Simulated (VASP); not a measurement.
# Be2C (Fm-3m) in VASP: elastic constants with PBEsol

Aim: the elastic constants of Be2C with PBEsol.

Program: VASP 6.6.1. These are calculated values, not measurements. Logs are shortened: lines on timing, memory, paths and dates and some standing lists are left out, and cuts for length are marked.

### Step 1. The cell of the first run

Symmetry: Fm-3m, No. 225, cubic system. The conventional cell has a = 4.311 Å, b = 4.311 Å, c = 4.311 Å, α = 90.00°, β = 90.00°, γ = 90.00°. Be (site symmetry -43m) has 4 C at 1.87 Å and 6 Be at 2.16 Å within 2.5 Å. Within 2.5 Å of C (site symmetry m-3m) lie 8 Be at 1.87 Å.

### Step 2. Elastic constants, PBEsol

File INCAR:

```
PREC     = Accurate       # precision mode
ENCUT    = 600            # plane-wave cutoff, eV
EDIFF    = 1E-8           # SCF threshold, eV
ISMEAR   = 0              # smearing method
SIGMA    = 0.01           # smearing width, eV
LREAL    = F              # projectors in reciprocal space
LASPH    = T              # aspherical terms in the spheres
NELM     = 120            # most SCF steps
ALGO     = Normal         # electronic algorithm
ISIF     = 3              # what is computed and relaxed
LWAVE    = F              # write WAVECAR
LCHARG   = F              # write CHGCAR
GGA      = PS             # functional
IBRION   = 6              # ionic algorithm
NFREE    = 2            
POTIM    = 0.015          # step
NSW      = 1              # ionic steps
GGA_COMPAT= F
```

File KPOINTS:

```
Automatic mesh
0
Gamma
  10 10 10
```

File POSCAR:

```
Be2C
1.0
    0.0000000000      2.1553794437      2.1553794437
    2.1553794437      0.0000000000      2.1553794437
    2.1553794437      2.1553794437      0.0000000000
Be C
2 1
Direct
    0.2500000000      0.2500000000      0.2500000000
    0.7500000000      0.7500000000      0.7500000000
    0.0000000000      0.0000000000      0.0000000000
```

Potentials or basis: VASP PAW PBE potentials, release 64 (Be, C).

Command:

```console
$ cat potpaw_PBE.64/Be/POTCAR potpaw_PBE.64/C/POTCAR > POTCAR
$ mpirun -np 1 vasp_std > vasp.out
```

OUTCAR:

```text
PREC = Accurate
   ENCUT = 600
   EDIFF = 1E-8
   ISMEAR = 0
   LREAL = F
   LASPH = T
   NELM = 120
   ISIF = 3
   GGA = PS
   IBRION = 6
   NFREE = 2
   POTIM = 0.015
   NSW = 1

 ion  position               nearest neighbor table
   1  0.250  0.250  0.250-   3 1.87   3 1.87   3 1.87   3 1.87   2 2.16   2 2.16   2 2.16   2 2.16
                             2 2.16   2 2.16
   2  0.750  0.750  0.750-   3 1.87   3 1.87   3 1.87   3 1.87   1 2.16   1 2.16   1 2.16   1 2.16
                             1 2.16   1 2.16
   3  0.000  0.000  0.000-   1 1.87   2 1.87   2 1.87   2 1.87   1 1.87   1 1.87   2 1.87   1 1.87

  LATTYP: Found a face centered cubic cell.
 ALAT       =     4.3107588874

  Lattice vectors:

 A1 = (   0.0000000000,   2.1553794437,   2.1553794437)
 A2 = (   2.1553794437,   0.0000000000,   2.1553794437)
 A3 = (   2.1553794437,   2.1553794437,   0.0000000000)

Analysis of symmetry for initial positions (statically):
=====================================================================
 Subroutine PRICEL returns:
 Original cell was already a primitive cell.

 Routine SETGRP: Setting up the symmetry group for a
 face centered cubic supercell.

 Subroutine GETGRP returns: Found 48 space group operations
 (whereof 48 operations were pure point group operations)
 out of a pool of 48 trial point group operations.

The static configuration has the point symmetry O_h .

Analysis of symmetry for dynamics (positions and initial velocities):
=====================================================================
 Subroutine PRICEL returns:
 Original cell was already a primitive cell.

 Routine SETGRP: Setting up the symmetry group for a
 face centered cubic supercell.

 Subroutine GETGRP returns: Found 48 space group operations
 (whereof 48 operations were pure point group operations)
 out of a pool of 48 trial point group operations.

The dynamic configuration has the point symmetry O_h .

 Subroutine INISYM returns: Found 48 space group operations
 (whereof 48 operations are pure point group operations),
 and found     1 'primitive' translations

----------------------------------------------------------------------------------------

                                     Primitive cell

  volume of cell :      20.0263

  direct lattice vectors                    reciprocal lattice vectors
     0.000000000  2.155379444  2.155379444    -0.231977716  0.231977716  0.231977716
     2.155379444  0.000000000  2.155379444     0.231977716 -0.231977716  0.231977716
     2.155379444  2.155379444  0.000000000     0.231977716  0.231977716 -0.231977716

  length of vectors
     3.048166841  3.048166841  3.048166841     0.401797190  0.401797190  0.401797190

  position of ions in fractional coordinates (direct lattice)
     0.250000000  0.250000000  0.250000000
     0.750000000  0.750000000  0.750000000
     0.000000000  0.000000000  0.000000000

  ion indices of the primitive-cell ions
   primitive index   ion index
                 1           1
                 2           2
                 3           3

----------------------------------------------------------------------------------------

 KPOINTS: Automatic mesh

Automatic generation of k-mesh.
[... 117 lines left out ...]
------------------------ aborting loop because EDIFF is reached ----------------------------------------

  FORCE on cell =-STRESS in cart. coord.  units (eV):
  Direction    XX          YY          ZZ          XY          YZ          ZX
  --------------------------------------------------------------------------------------
  -------------------------------------------------------------------------------------
  Total        0.0705253      0.0705253      0.0705253     -0.0000000     -0.0000000      0.0000000
  in kB        5.6422746      5.6422746      5.6422746     -0.0000000     -0.0000000      0.0000000
  external PRESSURE =       5.6422746 kB  Pullay stress =       0.0000000 kB
[... 92 lines left out ...]
  FREE ENERGIE OF THE ION-ELECTRON SYSTEM (eV)
  ---------------------------------------------------
  free  energy   TOTEN  =       -18.4034791844 eV

  energy  without entropy=      -18.4034791844  energy(sigma->0) =      -18.40347918

[... ionic steps 4 to 14 ...]

--------------------------------------- Ionic step       15  -------------------------------------------

 number of electron       8.0000000 magnetization

------------------------ aborting loop because EDIFF is reached ----------------------------------------
[... 69 lines left out ...]
--------------------------------------- Ionic step       17  -------------------------------------------

 number of electron       8.0000000 magnetization

 Free energy of the ion-electron system (eV)
  ---------------------------------------------------
  ext. energy  EPLUGINS =         0.00000000
  ---------------------------------------------------
  free energy    TOTEN  =       -18.41156259 eV

  energy without entropy =      -18.41156259  energy(sigma->0) =      -18.41156259

 E-fermi :   7.8776     XC(G=0): -11.5633

 val. band max:        7.8188622944   @ k =   0.0000   0.0000   0.0000
 cond. band min:       8.8823604963   @ k =   0.5000   0.5000   0.0000
 fundamental gap:      1.0634982019
 Fermi energy:         7.8776008876

 k-point     1 :       0.0000    0.0000    0.0000
  band No.  band energies     occupation
      1      -7.3104      2.00000
      2       7.8144      2.00000
      3       7.8144      2.00000
      4       7.8189      2.00000
      5      11.9271      0.00000
      6      11.9310      0.00000
      7      11.9310      0.00000
      8      14.6649      0.00000
[... 243 lines left out ...]
 k-point    24 :       0.4000    0.3000    0.0000
  band No.  band energies     occupation
      1      -4.8040      2.00000
      2       2.2794      2.00000
      3       3.5856      2.00000
      4       3.7313      2.00000
      5      10.4673      0.00000
      6      13.6328      0.00000
      7      18.1508      0.00000
      8      18.3207      0.00000

 [... further k-points ...]

------------------------ aborting loop because EDIFF is reached ----------------------------------------

  FORCE on cell =-STRESS in cart. coord.  units (eV):
  Direction    XX          YY          ZZ          XY          YZ          ZX
  --------------------------------------------------------------------------------------
  -------------------------------------------------------------------------------------
  Total        0.0742168      0.0739189      0.0739189      0.0000000     -0.0000000      0.0000000
  in kB        5.9376109      5.9137748      5.9137748      0.0000000     -0.0000000      0.0000000
  external PRESSURE =       5.9217202 kB  Pullay stress =       0.0000000 kB
[... 18 lines left out ...]
  FREE ENERGIE OF THE ION-ELECTRON SYSTEM (eV)
  ---------------------------------------------------
  free  energy   TOTEN  =       -18.4115625928 eV

  energy  without entropy=      -18.4115625928  energy(sigma->0) =      -18.41156259

 INTERNAL STRAIN TENSORS FROM STRAINED CELLS
 ============================================

 INTERNAL STRAIN TENSOR FOR ION    1 for displacements in x,y,z  (eV/Angst):
          X           Y           Z          XY          YZ          ZX
  --------------------------------------------------------------------------------
  x     0.00000    -0.00000    -0.00000     0.00000     1.41157    -0.00000
  y     0.00000    -0.00000    -0.00000     0.00000     0.00000     1.41156
  z     0.00000     0.00000     0.00000     1.41126    -0.00000    -0.00000

 INTERNAL STRAIN TENSORS FROM DISPLACED ATOMS
 ============================================

 INTERNAL STRAIN TENSOR FOR ION    1 for displacements in x,y,z  (eV/Angst):
          X           Y           Z          XY          YZ          ZX
  --------------------------------------------------------------------------------
  x    -0.00000    -0.00000    -0.00000     0.00000     1.41320     0.00000
  y     0.00000     0.00000     0.00000     0.00000     0.00000     1.41320
  z     0.00000     0.00000     0.00000     1.41320     0.00000     0.00000

 INTERNAL STRAIN TENSOR FOR ION    3 for displacements in x,y,z  (eV/Angst):
          X           Y           Z          XY          YZ          ZX
  --------------------------------------------------------------------------------
  x     0.00000     0.00000     0.00000     0.00000     0.00000     0.00000
  y     0.00000     0.00000     0.00000     0.00000     0.00000     0.00000
  z     0.00000     0.00000     0.00000     0.00000     0.00000     0.00000

 Eigenvectors and eigenvalues of the dynamical matrix
 ----------------------------------------------------

   1 f  =   21.315530 THz   133.929424 2PiTHz  711.009541 cm-1    88.153908 meV
             X         Y         Z           dx          dy          dz
      1.077690  1.077690  1.077690     0.705502   -0.011940    0.046089
      3.233069  3.233069  3.233069    -0.705502    0.011940   -0.046089
      0.000000  0.000000  0.000000    -0.000000   -0.000000    0.000000
[... 43 lines left out ...]
   9 f/i=    0.002161 THz     0.013576 2PiTHz    0.072071 cm-1     0.008936 meV
             X         Y         Z           dx          dy          dz
      1.077690  1.077690  1.077690     0.000000    0.000000    0.547829
      3.233069  3.233069  3.233069     0.000000    0.000000    0.547829
      0.000000  0.000000  0.000000     0.000000    0.000000    0.632271

--------------------------------------------------------------------------------------------------------

 ELASTIC MODULI CONTR FROM IONIC RELAXATION (kBar)
 Direction    XX          YY          ZZ          XY          YZ          ZX
 --------------------------------------------------------------------------------
 XX          -0.0000     -0.0000     -0.0000     -0.0000      0.0000     -0.0000
 YY          -0.0000     -0.0000     -0.0000     -0.0000      0.0000     -0.0000
 ZZ          -0.0000     -0.0000     -0.0000     -0.0000      0.0000     -0.0000
 XY          -0.0000     -0.0000     -0.0000    -19.0716      0.0000     -0.0000
 YZ           0.0000      0.0000      0.0000      0.0000    -19.0716     -0.0000
 ZX          -0.0000     -0.0000     -0.0000     -0.0000     -0.0000    -19.0716
 --------------------------------------------------------------------------------

 TOTAL ELASTIC MODULI (kBar)
 Direction    XX          YY          ZZ          XY          YZ          ZX
 --------------------------------------------------------------------------------
 XX        5804.3248    191.5788    191.5788     -0.0000      0.0000      0.0000
 YY         191.5788   5804.3248    191.5788     -0.0000     -0.0000      0.0000
 ZZ         191.5788    191.5788   5804.3248      0.0000      0.0000      0.0000
 XY          -0.0000     -0.0000      0.0000   2131.3179      0.0000     -0.0000
 YZ           0.0000     -0.0000      0.0000      0.0000   2131.3179     -0.0000
 ZX           0.0000      0.0000      0.0000     -0.0000     -0.0000   2131.3179
 --------------------------------------------------------------------------------
```

Wall time 3.5 min (1 thread of Intel Xeon Platinum 8259CL at 2.50GHz (Skylake/Cascade Lake), shared host); peak memory 0.24 GiB.

What came out:

- Elastic constants C11, C12, C44: 581, 20, 213 GPa
- Voigt bulk modulus: 207 GPa
- Highest phonon frequency at Γ, LO-TO splitting left out: 711 cm⁻¹

Phonon frequencies in cm⁻¹ (negative: imaginary):
| q point | frequencies |
| --- | --- |
| (0.000, 0.000, 0.000) | 0 0 0 657 657 657 711 711 711 |

Elastic tensor in Voigt notation (GPa, in the Cartesian axes of the cell as first typed):
```
581  20  20   0   0   0
 20 581  20   0   0   0
 20  20 581   0   0   0
  0   0   0 213   0   0
  0   0   0   0 213   0
  0   0   0   0   0 213
```

Clamped-ion elastic tensor (GPa):
```
581  20  20   0   0   0
 20 581  20   0   0   0
 20  20 581   0   0   0
  0   0   0 215   0   0
  0   0   0   0 215   0
  0   0   0   0   0 215
```

On the elastic constants: the cell is under a pressure of 0.56 GPa, the mean of the first three numbers on the first "in kB" line of OUTCAR. With IBRION = 6, VASP's tables follow a convention in which the nine constants of the upper-left block (C11, C12, …, C33) lack the cell's pressure, while stability, moduli and sound speeds follow from the slopes of stress against strain, which include it. So 0.56 GPa was added to those nine, and the others, such as C44, are unchanged. That makes C11 581 GPa in place of 580, and the Voigt bulk modulus 207 GPa in place of 206. The table in the OUTCAR excerpt is as VASP printed it.

Caveat: the PAW data sets were made with another functional, which shifts forces and pressure a little.
